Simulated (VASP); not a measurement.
Set up this calculation in VASP 6.6.1, as the native input.

```yaml
Task: single point
Functional: r2SCAN
Potentials_or_basis: VASP PAW PBE potentials, release 64 (Zr_sv, O)
Cutoff: 660 eV
k_mesh: 8 × 8 × 8
Occupations: gaussian, width 0.05 eV
Spin: no spin polarisation
Dipole_correction: no
Further_INCAR_settings: ALGO = Normal; EDIFF = 1e-06; NBANDS = 19
```

ZrO2:

```
Zr O
1.0
     0.00000    2.54472    2.62106
     2.54472    0.00000    2.62106
     2.54472    2.54472    0.00000
Zr O
1 2
Direct
  0.00000 0.00000 0.00000
  0.25000 0.25000 0.25000
  0.75000 0.75000 0.75000
```

This cell differs from its parent crystal: strain +0.000 along x and y, +0.030 along z.

These files were run (other wordings do the same):

POSCAR

```
ZrO2
1.0
    0.0000000000      2.5447179886      2.6210595283
    2.5447179886      0.0000000000      2.6210595283
    2.5447179886      2.5447179886      0.0000000000
Zr O
1 2
Direct
    0.0000000000      0.0000000000      0.0000000000
    0.2500000000      0.2500000000      0.2500000000
    0.7500000000      0.7500000000      0.7500000000
```

INCAR.step1

```
SYSTEM = ZrO2
ALGO = Normal
EDIFF = 1E-5
ENCUT = 660
GGA = PE
GGA_COMPAT = .FALSE.
ISMEAR = 0
LASPH = .TRUE.
LCHARG = .FALSE.
LREAL = .FALSE.
LWAVE = .TRUE.
NBANDS = 19
NELM = 120
PREC = Accurate
SIGMA = 0.05
```

INCAR.step2

```
SYSTEM = ZrO2
ALGO = Normal
EDIFF = 1E-6
ENCUT = 660
GGA_COMPAT = .FALSE.
ISIF = 2
ISMEAR = 0
ISTART = 1
LASPH = .TRUE.
LCHARG = .FALSE.
LMIXTAU = .TRUE.
LREAL = .FALSE.
LWAVE = .FALSE.
METAGGA = R2SCAN
NBANDS = 19
NELM = 120
PREC = Accurate
SIGMA = 0.05
```

KPOINTS

```
k-points
0
G
  8 8 8
  0 0 0
```

Potentials or basis: VASP PAW PBE potentials, release 64 (Zr_sv, O).

Command:

```sh
$ cat potpaw_PBE.64/Zr_sv/POTCAR potpaw_PBE.64/O/POTCAR > POTCAR
$ cp INCAR.step1 INCAR
$ mpirun -np 1 vasp_std > vasp.out
$ cp INCAR.step2 INCAR
$ mpirun -np 1 vasp_std > vasp.out
```

It gave:

| Quantity | Value |
| --- | --- |
| Pressure | -7.1 GPa |
| Band gap on the k mesh | 3.51 eV, indirect (least direct gap 4.01 eV) |

Caveat: the cell differs from its parent crystal (strain +0.000 along x and y, +0.030 along z); the PAW data sets were made with another functional, which shifts forces and pressure a little.

Wall time 74 s on 1 thread of Intel(R) Xeon(R) 6975P-C (Granite Rapids), with other jobs on the host, peak memory 0.21 GiB.
